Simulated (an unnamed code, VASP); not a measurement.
**Ga3As3CO: VASP beside the unnamed code**

INCAR

```
ALGO = Normal
DIPOL = 0.5 0.5 0.323
EDIFF = 1E-6
ENCUT = 520
GGA = PE
GGA_COMPAT = F
IDIPOL = 3
ISIF = 2
ISMEAR = 0
IVDW = 12
LASPH = T
LCHARG = F
LDIPOL = T
LREAL = F
LWAVE = F
NBANDS = 57
NELM = 120
NELMDL = -8
PREC = Accurate
SIGMA = 0.05
```

File KPOINTS:

```
k-points
0
Gamma
  7 5 1
```

File POSCAR:

```
Ga3As3CO
1.0
    4.0137031111      0.0000000000      0.0000000000
    0.0000000000      5.6762333751      0.0000000000
    0.0000000000      0.0000000000     23.3352699083
Ga As O C
3 3 1 1
Direct
    0.5000000000      0.5000000000      0.1714143447
    0.0000000000      0.0653835255      0.2680035048
    0.5000000000      0.4894639609      0.3228546357
    0.0000000000      0.2500000000      0.1714143447
    0.5000000000      0.8102208698      0.2504948966
    0.0000000000      0.2887573198      0.3593388866
    0.1666666667      0.9554239865      0.4964703624
    0.1666666667      0.9554239865      0.5457519865
```

Input for the unnamed code:

```yaml
crystal:
  lattice:
    - [4.0137031111, 0.0, 0.0]
    - [0.0, 5.6762333751, 0.0]
    - [0.0, 0.0, 23.3352699083]
  atoms:
    - { symbol: Ga, position: [0.5, 0.5, 0.1714143447] }
    - { symbol: As, position: [0.0, 0.25, 0.1714143447] }
    - { symbol: Ga, position: [0.0, 0.0653835255, 0.2680035048] }
    - { symbol: As, position: [0.5, 0.8102208698, 0.2504948966] }
    - { symbol: Ga, position: [0.5, 0.4894639609, 0.3228546357] }
    - { symbol: As, position: [0.0, 0.2887573198, 0.3593388866] }
    - { symbol: O, position: [0.1666666667, 0.9554239865, 0.4964703624] }
    - { symbol: C, position: [0.1666666667, 0.9554239865, 0.5457519865] }
basis:
  ecutwfc: 420
kpoints:
  mp_grid: { grid: [7, 5, 1] }
hamiltonian:
  xc: pbe
  pseudopotentials: { kind: paw, paw: { folder: soft_1 } }
  dispersion: d3bj
scf:
  occupations: { method: gaussian, width: 0.05 }
output:
  forces: true
  eigenvalues: true
efield:
  axis: 3
  dipole_correction: true
  ramp_width: 0.04
```

Alike in both runs: task single point; functional PBE; dispersion D3(BJ); k mesh 7 × 5 × 1; occupations gaussian, width 0.05 eV; no spin polarisation.

```csv
,VASP,unnamed code
version,VASP 6.6.1,unnamed code
potentials or method,"VASP PAW PBE potentials, release 64 (Ga_d, As_d, O, C)","scalar-relativistic, plane waves, PAW"
plane-wave cutoff (eV),520,420
valence electrons in the cell,94,94
```

The unnamed code gave:

* gap on the k mesh at the Fermi level (eV): 0.41
* least direct gap on the mesh (eV): 0.76
* rms of the force components (eV/Å): 0.545

Q: What did VASP give for the same quantities?

A: gap on the k mesh at the Fermi level (eV): 0.40; least direct gap on the mesh (eV): 0.75; rms of the force components (eV/Å): 0.378.

Noted on VASP's run: the standard files for N, O and F lose accuracy on very short bonds.

Cost of the runs:

- unnamed code: 24 s of wall time on 2 threads of an Intel Xeon Platinum 8488C (Sapphire Rapids), started by `dft run input.yaml --threads 2 --pin off --max-ram 6144MiB --backend cpu --events-out ev --progress --plain --runs-dir out`.

Each time is that of a single run on a host shared with other jobs, which can slow it. A run may also have computed things that aren't shown. The unnamed code was a development build.
